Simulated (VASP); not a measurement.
# Al4B3P in VASP: notebook

The runs below take Al4B3P through single point, with PBE.

Everything below comes from runs of VASP 6.6.1. Logs are shortened: lines on timing, memory, paths and dates and some standing lists are left out, and cuts for length are marked.

### Step 1. The cell of the first run

The typed cell holds 8 atoms: a = 3.290 Å, b = 5.707 Å, c = 5.751 Å, α = 70.99°, β = 90.01°, γ = 90.03°.

The cell was generated, and may not be a known phase.

### Step 2. Single point, PBE

Contents of INCAR:

```
ALGO = Normal ; EDIFF = 1E-6
ENCUT = 500 ; GGA = PE
GGA_COMPAT = F ; ISIF = 2
ISMEAR = 0 ; LASPH = T
LCHARG = F ; LREAL = F
LWAVE = F ; NBANDS = 23
NELM = 120 ; PREC = Accurate
SIGMA = 0.2
```

Contents of KPOINTS:

```
k-points
0
Gamma
  5 3 3
```

Contents of POSCAR:

```
Al4B3P
1.0
    3.2899197256     -0.0013908919     -0.0183549518
    0.0000178370      5.7066539014      0.0934512223
    0.0297509116      1.7839208445      5.4670930837
Al B P
4 3 1
Direct
    0.9999309268      0.2140717813      0.2848916860
    0.5001944911      0.2297332749      0.7335967381
    0.4998055089      0.7702667251      0.2664032619
    0.0000690732      0.7859282187      0.7151083140
    0.0000000000      0.0000000000      0.0000000000
    0.5000000000      0.0000000000      0.5000000000
    0.0000000000      0.5000000000      0.5000000000
    0.5000000000      0.5000000000      0.0000000000
```

Potentials or basis: VASP PAW PBE potentials, release 64 (Al, B, P).

On the command line:

```
> cat potpaw_PBE.64/Al/POTCAR potpaw_PBE.64/B/POTCAR potpaw_PBE.64/P/POTCAR > POTCAR
> mpirun -np 1 vasp_std > vasp.out
```

OUTCAR:

```text
EDIFF = 1E-6
   ENCUT = 500
   GGA = PE
   ISIF = 2
   ISMEAR = 0
   LASPH = T
   LREAL = F
   NELM = 120
   PREC = Accurate

 ion  position               nearest neighbor table
   1  1.000  0.214  0.285-   6 2.18   6 2.18   5 2.34   7 2.35   8 2.51   8 2.51   4 2.86   3 3.05
                             3 3.05   2 3.09   2 3.09
   2  0.500  0.230  0.734-   6 2.16   5 2.34   5 2.34   7 2.35   7 2.35   8 2.50   4 3.05   4 3.05
                             1 3.09   1 3.09   3 3.32
   3  0.500  0.770  0.266-   6 2.16   5 2.34   5 2.34   7 2.35   7 2.35   8 2.50   1 3.05   1 3.05
                             4 3.09   4 3.09   2 3.32
   4  0.000  0.786  0.715-   6 2.18   6 2.18   5 2.34   7 2.35   8 2.51   8 2.51   1 2.86   2 3.05
                             2 3.05   3 3.09   3 3.09
   5  0.000  0.000  0.000-   2 2.34   3 2.34   2 2.34   3 2.34   4 2.34   1 2.34
   6  0.500  0.000  0.500-   2 2.16   3 2.16   1 2.18   4 2.18   4 2.18   1 2.18
   7  0.000  0.500  0.500-   1 2.35   4 2.35   3 2.35   2 2.35   2 2.35   3 2.35
   8  0.500  0.500  0.000-   2 2.50   3 2.50   4 2.51   1 2.51   4 2.51   1 2.51

  LATTYP: Found a triclinic cell.
 ALAT       =     5.7074190210
 B/A-ratio  =     1.1657065259
 C/A-ratio  =     0.5764376524
 COS(alpha) =     0.0002120993
 COS(beta)  =     0.0005109349
 COS(gamma) =     0.5762993869

  Lattice vectors:

 A1 = (   0.0000178370,   5.7066539014,   0.0934512223)
 A2 = (  -0.0297330746,   3.9227330569,  -5.3736418614)
 A3 = (  -3.2899197256,   0.0013908919,   0.0183549518)

Analysis of symmetry for initial positions (statically):
=====================================================================
 Subroutine PRICEL returns:
 Original cell was already a primitive cell.

 Routine SETGRP: Setting up the symmetry group for a
 triclinic supercell.

 Subroutine GETGRP returns: Found  2 space group operations
 (whereof  2 operations were pure point group operations)
 out of a pool of  2 trial point group operations.

The static configuration has the point symmetry S_2 .

Analysis of symmetry for dynamics (positions and initial velocities):
=====================================================================
 Subroutine PRICEL returns:
 Original cell was already a primitive cell.

 Routine SETGRP: Setting up the symmetry group for a
 triclinic supercell.

 Subroutine GETGRP returns: Found  2 space group operations
 (whereof  2 operations were pure point group operations)
 out of a pool of  2 trial point group operations.

The dynamic configuration has the point symmetry S_2 .

 Subroutine INISYM returns: Found  2 space group operations
 (whereof  2 operations are pure point group operations),
 and found     1 'primitive' translations

----------------------------------------------------------------------------------------

                                     Primitive cell

  volume of cell :     102.0962

  direct lattice vectors                    reciprocal lattice vectors
     3.289919726 -0.001390892 -0.018354952     0.303949519  0.000026277 -0.001662611
     0.000017837  5.706653901  0.093451222    -0.000246235  0.176175402 -0.057484963
     0.029750912  1.783920845  5.467093084     0.001024674 -0.003011349  0.183889593

  length of vectors
     3.289971222  5.707419021  5.750857804     0.303954068  0.185316901  0.183917103

  position of ions in fractional coordinates (direct lattice)
     0.999930927  0.214071781  0.284891686
     0.500194491  0.229733275  0.733596738
     0.499805509  0.770266725  0.266403262
     0.000069073  0.785928219  0.715108314
     0.000000000  0.000000000  0.000000000
     0.500000000  0.000000000  0.500000000
     1.000000000  0.500000000  0.500000000
     0.500000000  0.500000000  0.000000000

  ion indices of the primitive-cell ions
   primitive index   ion index
                 1           1
                 2           2
                 3           3
                 4           4
                 5           5
                 6           6
                 7           7
                 8           8

----------------------------------------------------------------------------------------

 KPOINTS: k-points

Automatic generation of k-mesh.
 Grid dimensions read from file:
 generate k-points for:    5    3    3

 Generating k-lattice:

  Cartesian coordinates                     Fractional coordinates (reciprocal lattice)
     0.060789904  0.000005255 -0.000332522     0.200000000  0.000000000  0.000000000
    -0.000082078  0.058725134 -0.019161654     0.000000000  0.333333333  0.000000000
     0.000341558 -0.001003783  0.061296531     0.000000000  0.000000000  0.333333333

  Length of vectors
     0.060790814  0.061772300  0.061305701

  Shift w.r.t. Gamma in fractional coordinates (k-lattice)
     0.000000000  0.000000000  0.000000000

 Subroutine IBZKPT returns following result:
 ===========================================

 Found     23 irreducible k-points:

 Following reciprocal coordinates:
            Coordinates               Weight
  0.000000  0.000000  0.000000      1.000000
  0.200000  0.000000  0.000000      2.000000
  0.400000  0.000000  0.000000      2.000000
  0.000000  0.333333  0.000000      2.000000
  0.200000  0.333333  0.000000      2.000000
  0.400000  0.333333  0.000000      2.000000
[... 15 lines left out ...]
 -0.400000 -0.333333  0.333333      2.000000
 -0.200000 -0.333333  0.333333      2.000000
   k-points           NKPTS =     23   k-points in BZ     NKDIM =     23   number of bands    NBANDS=     23
   number of dos      NEDOS =    301   number of ions     NIONS =      8
   total plane-waves  NPLWV =  42336
   dimension x,y,z NGX =    24 NGY =   42 NGZ =   42
   dimension x,y,z NGXF=    48 NGYF=   84 NGZF=   84
   ions per type =               4   3   1
   NGX,Y,Z   is equivalent  to a cutoff of  12.13, 12.23, 12.14 a.u.
   NGXF,Y,Z  is equivalent  to a cutoff of  24.25, 24.47, 24.28 a.u.
 SYSTEM =  unknown system
   PREC   = accura    normal or accurate (medium, high low for compatibility)
   ISTART =      0    job   : 0-new  1-cont  2-samecut
   ICHARG =      2    charge: 1-file 2-atom 10-const
   ISPIN  =      1    spin polarized calculation?
   LNONCOLLINEAR =      F non collinear calculations
   LSORBIT =      F    spin-orbit coupling
   LASPH  =      T    aspherical Exc in radial PAW
   ENCUT  =  500.0 eV  36.75 Ry    6.06 a.u.   6.00 10.41 10.49*2*pi/ulx,y,z
   NELM   =    120;   NELMIN=  2; NELMDL= -5     # of ELM steps
   EDIFF  = 0.1E-05   stopping-criterion for ELM
   LREAL  =      F    real-space projection
   EDIFFG = 0.1E-04   stopping-criterion for IOM
   NSW    =      0    number of steps for IOM
   IBRION =     -1    ionic relax: 0-MD 1-quasi-New 2-CG
   NFREE  =      0    steps in history (QN), initial steepest desc. (CG)
   ISIF   =      2    stress and relaxation
   ISYM   =      2    0-nonsym 1-usesym 2-fastsym
   POTIM  = 0.5000    time-step for ionic-motion
   TEBEG  =    0.0;   TEEND  =   0.0 temperature during run
   PSTRESS=    0.0 pullay stress
   NELECT =      26.0000    total number of electrons
   NUPDOWN=      -1.0000    fix difference up-down
   EMIN   =  10.00;   EMAX   =-10.00  energy-range for DOS
   EFERMI =   0.00;   METHOD = LEGACY
   ISMEAR =     0;   SIGMA  =   0.20  broadening in eV -4-tet -1-fermi 0-gaus
   EFERMI_NEDOS =   21; number of points for ismear=-14 and -15
   IALGO  =     38    algorithm
   IMIX   =      4    mixing-type and parameters
     AMIX     =   0.40;   BMIX     =  1.00
     AMIX_MAG =   1.60;   BMIX_MAG =  1.00
  volume/ion in A,a.u.               =      12.76        86.12
  Fermi-wavevector in a.u.,A,eV,Ry     =   1.037678  1.960928 14.650429  1.076776
  Thomas-Fermi vector in A             =   2.172127
   LORBIT       =      0    0 simple, 1 ext, 2 COOP (PROOUT), +10 PAW based schemes
   GGA     = PE    functional components
   LHFCALC =     F    Hartree Fock is set to
   AEXX    =    0.0000 exact exchange contribution
   IVDW    =     0    specifies the selected vdW correction
   LEPSILON=     F    determine dielectric tensor
   LRPA    =     F    only Hartree local field effects (RPA)
 non-spin polarized calculation
 Gauss-broadening in eV      SIGMA  =   0.20
  energy-cutoff  :      500.00
  volume of cell :      102.10
 maximum number of plane-waves:      2611
   NGX = 11   NGY = 21   NGZ = 21

 number of electron      26.0000000 magnetization

 Free energy of the ion-electron system (eV)
  ---------------------------------------------------
  ext. energy  EPLUGINS =         0.00000000
  ---------------------------------------------------
  free energy    TOTEN  =       -37.14599180 eV

  energy without entropy =      -37.08029647  energy(sigma->0) =      -37.11314414

 E-fermi :   7.1345     XC(G=0): -10.7275

 val. band max:        7.1227209716   @ k =  -0.2000   0.3333   0.3333
 cond. band min:       7.1936011348   @ k =   0.2000   0.0000   0.0000
 fundamental gap:      0.0708801631
 Fermi energy:         7.1344832612

 k-point     1 :       0.0000    0.0000    0.0000
  band No.  band energies     occupation
      1      -5.5873      2.00000
      2      -2.4071      2.00000
      3      -0.2589      2.00000
      4      -0.0313      2.00000
      5       0.2910      2.00000
      6       0.5085      2.00000
[... 15 lines left out ...]
     22      13.4373      0.00000
     23      13.5519      0.00000

 k-point     2 :       0.2000    0.0000    0.0000
  band No.  band energies     occupation
      1      -5.1164      2.00000
      2      -2.0163      2.00000
      3       0.1720      2.00000
      4       0.4706      2.00000
      5       0.7751      2.00000
      6       0.7993      2.00000
[... 15 lines left out ...]
     22      13.9788      0.00000
     23      14.9415      0.00000
[... 518 lines left out ...]
     22      12.7006      0.00000
     23      13.7876      0.00000

 k-point    23 :      -0.2000   -0.3333    0.3333
  band No.  band energies     occupation
      1      -4.4390      2.00000
      2      -2.9866      2.00000
      3      -2.1438      2.00000
      4       0.2720      2.00000
      5       2.5816      2.00000
      6       3.1762      2.00000
[... 15 lines left out ...]
     22      14.3026      0.00000
     23      14.7534      0.00000

------------------------ aborting loop because EDIFF is reached ----------------------------------------

  FORCE on cell =-STRESS in cart. coord.  units (eV):
  Direction    XX          YY          ZZ          XY          YZ          ZX
  --------------------------------------------------------------------------------------
  -------------------------------------------------------------------------------------
  Total        0.1465268     -0.1280919     -0.1420658      0.0115494      0.2565958     -0.0119742
  in kB        2.2994175     -2.0101228     -2.2294130      0.1812430      4.0267107     -0.1879085
  external PRESSURE =      -0.6467061 kB  Pullay stress =       0.0000000 kB

 VOLUME and BASIS-vectors are now :
 -----------------------------------------------------------------------------
  energy-cutoff  :      500.00
  volume of cell :      102.10
      direct lattice vectors                 reciprocal lattice vectors
     3.289919726 -0.001390892 -0.018354952     0.303949519  0.000026277 -0.001662611
     0.000017837  5.706653901  0.093451222    -0.000246235  0.176175402 -0.057484963
     0.029750912  1.783920845  5.467093084     0.001024674 -0.003011349  0.183889593

 POSITION                                       TOTAL-FORCE (eV/Angst)
 -----------------------------------------------------------------------------------
      3.29817      1.72847      1.55918         0.001974      0.037760     -0.051776
      1.66743      2.61899      4.02293        -0.000878      0.009687      0.003050
      1.65226      4.87019      1.51926         0.000878     -0.009687     -0.003050
      0.02152      5.76072      3.98301        -0.001974     -0.037760      0.051776
      0.00000      0.00000      0.00000        -0.000000     -0.000000     -0.000000
      1.65984      0.89126      2.72437        -0.000000     -0.000000     -0.000000
      0.01488      3.74529      2.78027        -0.000000     -0.000000     -0.000000
      1.64497      2.85263      0.03755        -0.000000     -0.000000     -0.000000
 -----------------------------------------------------------------------------------
    total drift:                               -0.000000     -0.000000     -0.000000

  FREE ENERGIE OF THE ION-ELECTRON SYSTEM (eV)
  ---------------------------------------------------
  free  energy   TOTEN  =       -37.1459918018 eV

  energy  without entropy=      -37.0802964702  energy(sigma->0) =      -37.11314414
```

It took 51 s on 1 thread of Intel Xeon 8481C, shared host; peak memory 0.21 GiB.

Results:

- Free energy: -37.1460 eV
- Pressure: -0.1 GPa
- Largest force: 0.064 eV/Å
- Band gap on the k mesh: zero (bands 13 and 14 overlap by 2.96 eV)

Forces on the atoms (eV/Å):
```
Al   0.002  0.038 -0.052
Al  -0.001  0.010  0.003
Al   0.001 -0.010 -0.003
Al  -0.002 -0.038  0.052
B    0.000  0.000  0.000
B    0.000  0.000  0.000
B    0.000  0.000  0.000
P    0.000  0.000  0.000
```

Levels at points of the mesh, in eV from the Fermi level:
```
           k point  band 9  band 10  band 11  band 12  band 13  band 14  band 15  band 16  band 17  band 18
(0.00, 0.00, 0.00)   -1.33     0.68     1.08     1.12     1.54     1.83     2.14     2.28     2.31     3.26
```

Caveat: the k points lie up to 0.39 Å⁻¹ apart, too coarse for converged energies and pressures of a metal.

(Part 1 of 2 ends here.)

The gap in the log of VASP goes by the Fermi energy; the results here count the filled bands.